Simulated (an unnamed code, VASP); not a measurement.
One calculation of TiNi, two programs

```
Ti Ni
1.0
     2.59901    0.00000    0.00000
     0.00000    2.59901    0.00000
     0.00000    0.00000    3.76048
Ti Ni
1 1
Direct
  0.50000 0.50000 0.50000
  0.00000 0.00000 0.00000
```

Change from the starting cell: strain -0.050 along x and y, +0.050 along z, atoms carried along.

Alike in both runs: task single point; functional PBEsol; k mesh 18 × 18 × 14; occupations gaussian, width 0.15 eV; no spin polarisation.

|  | VASP | unnamed code |
| --- | --- | --- |
| version | VASP 6.6.1 | unnamed code |
| potentials or method | VASP PAW PBE potentials, release 64 (Ti_sv, Ni) | scalar-relativistic, plane waves, PAW |
| plane-wave cutoff (eV) | 550 | 420 |
| valence electrons in the cell | 22 | 30 |

VASP gave:

| Quantity | Value |
| --- | --- |
| gap on the k mesh at the Fermi level (eV) | none |
| pressure (GPa) | 1.2 |
| traceless stress, the component that is largest in VASP (GPa) | -6.72 |

Which values does the unnamed code return?

gap on the k mesh at the Fermi level (eV): none; pressure (GPa): 1.2; traceless stress, the component that is largest in VASP (GPa): -6.67.

VASP's potentials were made for PBE, not for PBEsol. A gap of «none» marks a metal or a gap that the smearing closes. With one functional, cell and mesh, what is left measures potentials, basis and numerics. VASP's potentials hold 22 valence electrons a cell and the unnamed code's 30, so a difference there can come from the potentials and not from the codes.
